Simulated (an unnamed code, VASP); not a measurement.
**One calculation of Si2Ni, two programs**

File INCAR:

```
PREC = Accurate
ENCUT = 600
EDIFF = 1E-6
ISMEAR = -5
SIGMA = 0.1
LREAL = False
LASPH = True
NELM = 120
ALGO = Normal
ISIF = 2
LWAVE = False
LCHARG = False
GGA = PE
NBANDS = 16
GGA_COMPAT = False
```

The input KPOINTS:

```
regular mesh
0
Gamma
  6 6 6
```

Contents of POSCAR:

```
Si2Ni
1.0
    0.0000000000      2.6931550407      2.6931550407
    2.6931550407      0.0000000000      2.6931550407
    2.6931550407      2.6931550407      0.0000000000
Si Ni
2 1
Direct
    0.2500000000      0.2500000000      0.2500000000
    0.7500000000      0.7500000000      0.7500000000
    0.0000000000      0.0000000000      0.0000000000
```

Input for the unnamed code:

```yaml
crystal:
  lattice:
    - [0.0, 2.6931550407, 2.6931550407]
    - [2.6931550407, 0.0, 2.6931550407]
    - [2.6931550407, 2.6931550407, 0.0]
  atoms:
    - { symbol: Si, position: [0.25, 0.25, 0.25] }
    - { symbol: Si, position: [0.75, 0.75, 0.75] }
    - { symbol: Ni, position: [0.0, 0.0, 0.0] }
basis: {}
kpoints:
  mp_grid: { grid: [6, 6, 6] }
hamiltonian:
  xc: pbe
scf:
  occupations: { method: tetrahedron }
output:
  forces: true
  stress: true
  eigenvalues: true
```

Alike in both runs: task single point; functional PBE; k mesh 6 × 6 × 6; occupations tetrahedron; no spin polarisation.

|  | VASP | unnamed code |
| --- | --- | --- |
| version | VASP 6.6.1 | unnamed code |
| potentials or method | VASP PAW PBE potentials, release 64 (Si, Ni) | scalar-relativistic, plane waves, PAW |
| plane-wave cutoff (eV) | 600 | 420 |
| valence electrons in the cell | 18 | 26 |

|  | VASP | unnamed code | unnamed code less VASP |
| --- | --- | --- | --- |
| gap on the k mesh at the Fermi level (eV) | none | none | - |
| pressure (GPa) | 4.2 | 4.3 | +0.09 |

A gap of «none» marks a metal or a gap that the smearing closes. VASP's potentials hold 18 valence electrons a cell and the unnamed code's 26, so a difference there can come from the potentials and not from the codes. The unnamed code's warnings: band table not solved further, tetrahedron derivatives may miss energy slope.

How long it took:

|  | unnamed code | VASP |
| --- | --- | --- |
| wall time | 2.3 s | not given |
| run on | 1 thread | 1 core |
| processor | not recorded | Intel Xeon Platinum 8259CL (Skylake/Cascade Lake) |
| launch command | `dft run input.yaml --threads 1 --pin off --max-ram 1331MiB --backend cpu --events-out ev --progress --plain --runs-dir out` | `mpirun -np 1 vasp_std > vasp.out` |

Each time is that of a single run on a host shared with other jobs, which can slow it. A time includes anything else that the run computed. The unnamed code was a development build.
